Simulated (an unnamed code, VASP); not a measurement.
## One calculation of BP, two programs

```
CELL_PARAMETERS angstrom
0.01134 2.26900 2.26900
2.26900 0.01134 2.26900
2.28035 2.28035 0.00000
ATOMIC_POSITIONS crystal
B 0.00000 0.00000 0.00000
P 0.75000 0.75000 0.75000
```

Change from the starting cell: xy shear strain of +1 %.

Alike in both runs: task single point; functional PBE; k mesh 15 × 15 × 15; occupations fermi-dirac, width 0.05 eV; no spin polarisation.

|  | VASP | unnamed code |
| --- | --- | --- |
| version | VASP 6.6.1 | unnamed code |
| potentials or method | VASP PAW PBE potentials, release 64 (B, P), cutoff 500 eV | all-electron LAPW, scalar-relativistic |

|  | VASP | unnamed code | unnamed code less VASP |
| --- | --- | --- | --- |
| pressure (GPa) | 0.9 | 1.1 | +0.18 |
| traceless stress, the component that is largest in VASP (GPa) | -2.07 | -2.06 | +0.003 |
| rms of the force components (eV/Å) | 0.042 | 0.043 | +0.0003 |

Atom by atom the forces differ by 0.000 eV/Å (rms over components). The unnamed code ran all-electron here, and VASP with PAW potentials.
